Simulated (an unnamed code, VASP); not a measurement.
This is a calculation of TiSi2 for VASP 6.6.1.

Contents of INCAR:

```
PREC = Accurate
ENCUT = 600
EDIFF = 1E-7
ISMEAR = -1
SIGMA = 0.05
LREAL = False
LASPH = True
NELM = 80
ALGO = Normal
ISIF = 3
LWAVE = False
LCHARG = False
GGA = RE
IBRION = 2
NSW = 60
EDIFFG = -0.01
```

File KPOINTS:

```
Automatic mesh
0
Gamma
  7 7 7
```

POSCAR

```
TiSi2
1.0
    0.0000000000      4.1175163063      4.2628978354
    2.3895119538      0.0000000000      4.2628978354
    2.3895119538      4.1175163063      0.0000000000
Ti Si
2 4
Direct
    0.7500000000      0.7500000000      0.7500000000
    0.5000000000      0.5000000000      0.5000000000
    0.4125656100      0.0874343900      0.4125656100
    0.0874343900      0.4125656100      0.0874343900
    0.1625656100      0.8374343900      0.1625656100
    0.8374343900      0.1625656100      0.8374343900
```

Potentials or basis: VASP PAW PBE potentials, release 64 (Ti_sv, Si).

Launch:

```console
$ cat potpaw_PBE.64/Ti_sv/POTCAR potpaw_PBE.64/Si/POTCAR > POTCAR
$ mpirun -np 1 vasp_std > vasp.out
```

**Question.** Translate it to the unnamed code. Potentials there: unnamed-code PAW.

**Answer.** As run (the cutoff follows the program's own potentials):

input.yaml

```yaml
crystal:
  lattice:
    - [0.0, 4.1175163063, 4.2628978354]
    - [2.3895119538, 0.0, 4.2628978354]
    - [2.3895119538, 4.1175163063, 0.0]
  atoms:
    - { symbol: Ti, position: [0.75, 0.75, 0.75] }
    - { symbol: Ti, position: [0.5, 0.5, 0.5] }
    - { symbol: Si, position: [0.41256561, 0.08743439, 0.41256561] }
    - { symbol: Si, position: [0.08743439, 0.41256561, 0.08743439] }
    - { symbol: Si, position: [0.16256561, 0.83743439, 0.16256561] }
    - { symbol: Si, position: [0.83743439, 0.16256561, 0.83743439] }
hamiltonian:
  xc: revpbe
  pseudopotentials: { kind: paw }
kpoints:
  mp_grid: { grid: [7, 7, 7] }
scf:
  occupations: { method: fermi_dirac, width: 0.05 }
output:
  forces: true
  stress: true
  eigenvalues: true
relax:
  f_tol: 0.01
  max_steps: 40
  cell: { stress_tol: 0.05 }
```

Potentials or basis: unnamed-code PAW.

Launch:

```bash
$ dft run input.yaml --threads 1 --pin off --max-ram 3584MiB --backend cpu --events-out ev --progress --plain --runs-dir out
```

Both were run:

|  | VASP | unnamed code | unnamed code less VASP |
| --- | --- | --- | --- |
| gap on the k mesh at the Fermi level, each at its own relaxed structure (eV) | none | none | - |
| relaxed volume (Å³/atom) | 14.33 | 14.36 | +0.028 |
| relaxed length of the cell vector where the two differ most in proportion (Å) | 4.934 | 4.937 | +0.0033 |

VASP's potentials were made for PBE, not for revPBE. A gap of «none» marks a metal or a gap that the smearing closes.

Noted on the unnamed code's run: the plane-wave basis is chosen anew once the cell has moved, so the energies of steps on either side of that aren't comparable.

Time and hardware:

- unnamed code: 31 s of wall time on 1 thread of an Intel Xeon at 2.3 GHz, started by `dft run input.yaml --threads 1 --pin off --max-ram 3584MiB --backend cpu --events-out ev --progress --plain --runs-dir out`.

Each time is that of a single run on a host shared with other jobs, which can slow it. The unnamed code's time covers its whole relaxation, of 5 steps. The unnamed code was a development build. These times show the scale of the cost.
